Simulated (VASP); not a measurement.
# AlAs (F-43m) in VASP: vibrations by perturbation theory with PBEsol

Aim: the vibrations by perturbation theory of AlAs with PBEsol.

Program: VASP 6.6.1. These are calculated values, not measurements. Logs are shortened: lines on timing, memory, paths and dates and some standing lists are left out, and cuts for length are marked.

## 1. The cell of the first run

Symmetry: F-43m, No. 216, cubic system. The conventional cell has a = 5.675 Å, b = 5.675 Å, c = 5.675 Å, α = 90.00°, β = 90.00°, γ = 90.00°. Within 3.2 Å of Al (site symmetry -43m) lie 4 As at 2.46 Å. Within 3.2 Å of As (site symmetry -43m) lie 4 Al at 2.46 Å.

## 2. Vibrations by perturbation theory, PBEsol

Input file INCAR:

```
PREC = Accurate
ENCUT = 510
EDIFF = 1E-8
ISMEAR = 0
SIGMA = 0.01
LREAL = False
LASPH = True
NELM = 120
ALGO = Normal
ISIF = 2
LWAVE = False
LCHARG = False
GGA = PS
NBANDS = 16
IBRION = 8
NSW = 1
LEPSILON = True
GGA_COMPAT = False
```

Input file KPOINTS:

```
regular mesh
0
Gamma
  6 6 6
```

Input file POSCAR:

```
AlAs
1.0
    0.0000000000      2.8373064012      2.8373064012
    2.8373064012      0.0000000000      2.8373064012
    2.8373064012      2.8373064012      0.0000000000
Al As
1 1
Direct
    0.0000000000      0.0000000000      0.0000000000
    0.2500000000      0.2500000000      0.2500000000
```

Potentials or basis: VASP PAW PBE potentials, release 64 (Al, As_d).

The run is started by

```bash
> cat potpaw_PBE.64/Al/POTCAR potpaw_PBE.64/As_d/POTCAR > POTCAR
> mpirun -np 1 vasp_std > vasp.out
```

OUTCAR:

```text
PREC = Accurate
   ENCUT = 510
   EDIFF = 1E-8
   ISMEAR = 0
   LREAL = False
   LASPH = True
   NELM = 120
   ISIF = 2
   GGA = PS
   IBRION = 8
   NSW = 1
   LEPSILON = True

 ion  position               nearest neighbor table
   1  0.000  0.000  0.000-   2 2.46   2 2.46   2 2.46   2 2.46
   2  0.250  0.250  0.250-   1 2.46   1 2.46   1 2.46   1 2.46

  LATTYP: Found a face centered cubic cell.
 ALAT       =     5.6746128024

  Lattice vectors:

 A1 = (   0.0000000000,   2.8373064012,   2.8373064012)
 A2 = (   2.8373064012,   0.0000000000,   2.8373064012)
 A3 = (   2.8373064012,   2.8373064012,   0.0000000000)

Analysis of symmetry for initial positions (statically):
=====================================================================
 Subroutine PRICEL returns:
 Original cell was already a primitive cell.

 Routine SETGRP: Setting up the symmetry group for a
 face centered cubic supercell.

 Subroutine GETGRP returns: Found 24 space group operations
 (whereof 24 operations were pure point group operations)
 out of a pool of 48 trial point group operations.

The static configuration has the point symmetry T_d .

Analysis of symmetry for dynamics (positions and initial velocities):
=====================================================================
 Subroutine PRICEL returns:
 Original cell was already a primitive cell.

 Routine SETGRP: Setting up the symmetry group for a
 face centered cubic supercell.

 Subroutine GETGRP returns: Found 24 space group operations
 (whereof 24 operations were pure point group operations)
 out of a pool of 48 trial point group operations.

The dynamic configuration has the point symmetry T_d .

 Subroutine INISYM returns: Found 24 space group operations
 (whereof 24 operations are pure point group operations),
 and found     1 'primitive' translations

----------------------------------------------------------------------------------------

                                     Primitive cell

  volume of cell :      45.6824

  direct lattice vectors                    reciprocal lattice vectors
     0.000000000  2.837306401  2.837306401    -0.176223477  0.176223477  0.176223477
     2.837306401  0.000000000  2.837306401     0.176223477 -0.176223477  0.176223477
     2.837306401  2.837306401  0.000000000     0.176223477  0.176223477 -0.176223477

  length of vectors
     4.012557193  4.012557193  4.012557193     0.305228016  0.305228016  0.305228016

  position of ions in fractional coordinates (direct lattice)
     0.000000000  0.000000000  0.000000000
     0.250000000  0.250000000  0.250000000

  ion indices of the primitive-cell ions
   primitive index   ion index
                 1           1
                 2           2

----------------------------------------------------------------------------------------

 KPOINTS: regular mesh

Automatic generation of k-mesh.
 Grid dimensions read from file:
 generate k-points for:    6    6    6

 Generating k-lattice:

  Cartesian coordinates                     Fractional coordinates (reciprocal lattice)
    -0.029370580  0.029370580  0.029370580     0.166666667  0.000000000  0.000000000
     0.029370580 -0.029370580  0.029370580     0.000000000  0.166666667  0.000000000
     0.029370580  0.029370580 -0.029370580     0.000000000  0.000000000  0.166666667

  Length of vectors
     0.050871336  0.050871336  0.050871336

  Shift w.r.t. Gamma in fractional coordinates (k-lattice)
     0.000000000  0.000000000  0.000000000

 Subroutine IBZKPT returns following result:
 ===========================================

 Found     16 irreducible k-points:

 Following reciprocal coordinates:
            Coordinates               Weight
  0.000000  0.000000  0.000000      1.000000
  0.166667  0.000000  0.000000      8.000000
[... 397 lines left out ...]
  volume of cell :       45.68
      direct lattice vectors                 reciprocal lattice vectors
     0.000000000  2.837306401  2.837306401    -0.176223477  0.176223477  0.176223477
     2.837306401  0.000000000  2.837306401     0.176223477 -0.176223477  0.176223477
     2.837306401  2.837306401  0.000000000     0.176223477  0.176223477 -0.176223477

 POSITION                                       TOTAL-FORCE (eV/Angst)
 -----------------------------------------------------------------------------------
      0.00000      0.00000      0.00000         0.000000      0.000000     -0.000000
      1.41865      1.41865      1.41865        -0.000000     -0.000000      0.000000
 -----------------------------------------------------------------------------------
    total drift:                               -0.000000     -0.000000     -0.000000

  FREE ENERGIE OF THE ION-ELECTRON SYSTEM (eV)
  ---------------------------------------------------
  free  energy   TOTEN  =       -10.0863488209 eV

  energy  without entropy=      -10.0863488209  energy(sigma->0) =      -10.08634882

 HEAD OF MICROSCOPIC STATIC DIELECTRIC TENSOR (INDEPENDENT PARTICLE, excluding Hartree and local field effects)
 ------------------------------------------------------
          12.063207     0.000000     0.000000
           0.000000    12.063207    -0.000000
           0.000000     0.000000    12.063207
 ------------------------------------------------------

 Free energy of the ion-electron system (eV)
  ---------------------------------------------------
  ---------------------------------------------------
  free energy    TOTEN  =        -1.41663415 eV

  energy without entropy =       -1.41663415

------------------------ aborting loop because EDIFF is reached ----------------------------------------

--------------------------------------- Ionic step        2  -------------------------------------------

------------------------ aborting loop because EDIFF is reached ----------------------------------------

--------------------------------------- Ionic step        3  -------------------------------------------

------------------------ aborting loop because EDIFF is reached ----------------------------------------

 PIEZOELECTRIC TENSOR FIELD DIRECTION 3  (e Angst)
 -----------------------------------------------------------------------------
     0.00079 -2.27276  0.00000           (  0.00000  0.06191  0.00000)
    -2.27276  0.00079  0.00000           (  0.06191  0.00000  0.00000)
     0.00000  0.00000 -0.00338           (  0.00000  0.00000  0.00000)

 PIEZOELECTRIC TENSOR FIELD DIRECTION 3  (C/m^2)
 -----------------------------------------------------------------------------
     0.00028 -0.79710  0.00000
    -0.79710  0.00028  0.00000
     0.00000  0.00000 -0.00119

--------------------------------------- Ionic step        4  -------------------------------------------

------------------------ aborting loop because EDIFF is reached ----------------------------------------

[... ionic steps 5 to 6 ...]

--------------------------------------- Ionic step        7  -------------------------------------------

 Free energy of the ion-electron system (eV)
  ---------------------------------------------------
  ---------------------------------------------------
  free energy    TOTEN  =        -0.11723153 eV

  energy without entropy =       -0.11723153

------------------------ aborting loop because EDIFF is reached ----------------------------------------

 INTERNAL STRAIN TENSOR  FOR ION    2  DIRECTION 1   (eV/Angst):
 -----------------------------------------------------------------------------
     0.00765  0.00000  0.00000
     0.00000 -0.00088 -7.23459
     0.00000 -7.23459 -0.00088

 MACROSCOPIC STATIC DIELECTRIC TENSOR (including local field effects in DFT)
 ------------------------------------------------------
          11.364258     0.000000     0.000000
           0.000000    11.364258    -0.000000
           0.000000     0.000000    11.364258
 ------------------------------------------------------

 PIEZOELECTRIC TENSOR (including local field effects)  for field in x, y, z        (e  Angst)
          XX          YY          ZZ          XY          YZ          ZX
  --------------------------------------------------------------------------------
  x    -0.00000    -0.00000    -0.00000     0.00000    -2.28200     0.00000
  y     0.00000    -0.00000     0.00000     0.00000     0.00000    -2.28200
  z     0.00000    -0.00000    -0.00000    -2.28200     0.00000    -0.00000

 PIEZOELECTRIC TENSOR (including local field effects)  for field in x, y, z        (C/m^2)
          XX          YY          ZZ          XY          YZ          ZX
  --------------------------------------------------------------------------------
  x    -0.00000    -0.00000    -0.00000     0.00000    -0.80035     0.00000
  y     0.00000    -0.00000     0.00000     0.00000     0.00000    -0.80035
  z     0.00000    -0.00000    -0.00000    -0.80035     0.00000    -0.00000

 BORN EFFECTIVE CHARGES (including local field effects) (in |e|, cummulative output)
 ---------------------------------------------------------------------------------
 ion    1
    1     2.26936     0.00000     0.00000
    2     0.00000     2.26936     0.00000
    3     0.00000     0.00000     2.26936
 ion    2
    1    -2.26936    -0.00000    -0.00000
    2    -0.00000    -2.26936    -0.00000
    3     0.00000     0.00000    -2.26936

 INTERNAL STRAIN TENSOR FOR ION    2 for displacements in x,y,z  (eV/Angst):
          X           Y           Z          XY          YZ          ZX
  --------------------------------------------------------------------------------
  x    -0.00000     0.00000     0.00000     0.00000    -7.23459     0.00000
  y     0.00000    -0.00000     0.00000     0.00000     0.00000    -7.23459
  z     0.00000     0.00000    -0.00000    -7.23459     0.00000     0.00000

 SECOND DERIVATIVES (NOT SYMMETRIZED)
 ------------------------------------
               1X          1Y          1Z          2X          2Y          2Z
  1X    -9.082281    0.000000    0.000000    9.082281    0.000000    0.000000
  1Y     0.000000   -9.082281    0.000000    0.000000    9.082281    0.000000
  1Z     0.000000    0.000000   -9.082281    0.000000    0.000000    9.082281
  2X     9.104938    0.000000    0.000000   -9.104938    0.000000    0.000000
  2Y     0.000000    9.104938    0.000000    0.000000   -9.104938    0.000000
  2Z     0.000000    0.000000    9.104938    0.000000    0.000000   -9.104938

 Eigenvectors and eigenvalues of the dynamical matrix
 ----------------------------------------------------

   1 f  =   10.581602 THz    66.486165 2PiTHz  352.964244 cm-1    43.761969 meV
             X         Y         Z           dx          dy          dz
      0.000000  0.000000  0.000000     0.551213    0.656435    0.000000
      1.418653  1.418653  1.418653    -0.331196   -0.394419    0.000000
[... 21 lines left out ...]
   6 f/i=    0.005820 THz     0.036566 2PiTHz    0.194122 cm-1     0.024068 meV
             X         Y         Z           dx          dy          dz
      0.000000  0.000000  0.000000     0.000000    0.000000   -0.515031
      1.418653  1.418653  1.418653     0.000000    0.000000   -0.857172

--------------------------------------------------------------------------------------------------------

 MACROSCOPIC STATIC DIELECTRIC TENSOR IONIC CONTRIBUTION
 ------------------------------------------------------
           2.243299    -0.000000     0.000000
          -0.000000     2.243299    -0.000000
           0.000000    -0.000000     2.243299
 ------------------------------------------------------

 ELASTIC MODULI CONTR FROM IONIC RELAXATION (kBar)
 Direction    XX          YY          ZZ          XY          YZ          ZX
 --------------------------------------------------------------------------------
 XX          -0.0000      0.0000      0.0000      0.0000     -0.0000     -0.0000
 YY           0.0000     -0.0000     -0.0000      0.0000      0.0000     -0.0000
 ZZ           0.0000     -0.0000     -0.0000     -0.0000      0.0000     -0.0000
 XY           0.0000      0.0000     -0.0000   -198.7871     -0.0000      0.0000
 YZ          -0.0000      0.0000      0.0000     -0.0000   -198.7871      0.0000
 ZX          -0.0000     -0.0000     -0.0000      0.0000      0.0000   -198.7871
 --------------------------------------------------------------------------------

 PIEZOELECTRIC TENSOR IONIC CONTR  for field in x, y, z        (C/m^2)
          XX          YY          ZZ          XY          YZ          ZX
  --------------------------------------------------------------------------------
  x     0.00000    -0.00000    -0.00000     0.00000     0.62836    -0.00000
  y     0.00000     0.00000     0.00000    -0.00000    -0.00000     0.62836
  z    -0.00000    -0.00000     0.00000     0.62836     0.00000    -0.00000
```

It took 9.9 min on 1 thread of Intel Xeon Platinum 8375C at 2.90GHz (Ice Lake), shared host; peak memory 0.24 GiB.

What came out:

```yaml
Electronic_dielectric_tensor_diagonal: 11.36
Born_charges_mean_of_the_diagonal: Al +2.27; As -2.27 e
Highest_phonon_frequency_at_Γ_LO-TO_splitting_left_out: 353 cm⁻¹
```

Phonon frequencies in cm⁻¹ (negative: imaginary):
```
              q point        frequencies
(0.000, 0.000, 0.000)  0 0 0 353 353 353
```

Electronic dielectric tensor:
```
11.36  0.00  0.00
 0.00 11.36  0.00
 0.00  0.00 11.36
```

Born effective charge tensors (e):
atom 1, Al
```
2.27 0.00 0.00
0.00 2.27 0.00
0.00 0.00 2.27
```
atom 2, As
```
-2.27  0.00  0.00
 0.00 -2.27  0.00
 0.00  0.00 -2.27
```
